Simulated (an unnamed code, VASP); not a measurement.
# Hf: VASP beside the unnamed code

```
Hf
1.0
     5.01956    0.00000    0.00000
    -2.50978    4.34706    0.00000
     0.00000    0.00000    3.07699
Hf
3
Direct
  0.00000 0.00000 0.00000
  0.33333 0.66667 0.50000
  0.66667 0.33333 0.50000
```

Alike in both runs: task relaxation of cell and atoms; functional r2SCAN; k mesh 7 × 7 × 10; occupations fermi-dirac, width 0.1 eV; no spin polarisation.

```csv
,VASP,unnamed code
version,VASP 6.6.1,unnamed code
potentials or method,"VASP PAW PBE potentials, release 64 (Hf_pv)","plane waves (500 eV) with PAW, scalar-relativistic"
plane-wave cutoff (eV),600,500
valence electrons in the cell,30,78
```

```tsv
	VASP	unnamed code	unnamed code less VASP
relaxed volume (Å³/atom)	21.96	22.06	+0.107
relaxed length of the cell vector where the two differ most in proportion (Å)	4.964	4.972	+0.0082
```

VASP's potentials were made for PBE, not for r2SCAN. VASP's potentials hold 30 valence electrons a cell and the unnamed code's 78, so a difference there can come from the potentials and not from the codes.

Neither program's run includes spin-orbit coupling.

How long it took:

- unnamed code: 129 s of wall time on 1 thread of an Intel Xeon Platinum 8259CL (Skylake/Cascade Lake), started by `dft run input.yaml --threads 1 --pin off --max-ram 3584MiB --backend cpu --events-out ev --progress --plain --runs-dir out`.

Each run was timed once on a host shared with other jobs, which can slow it. The unnamed code's time covers its whole relaxation, of 5 steps. The unnamed code was a development build.
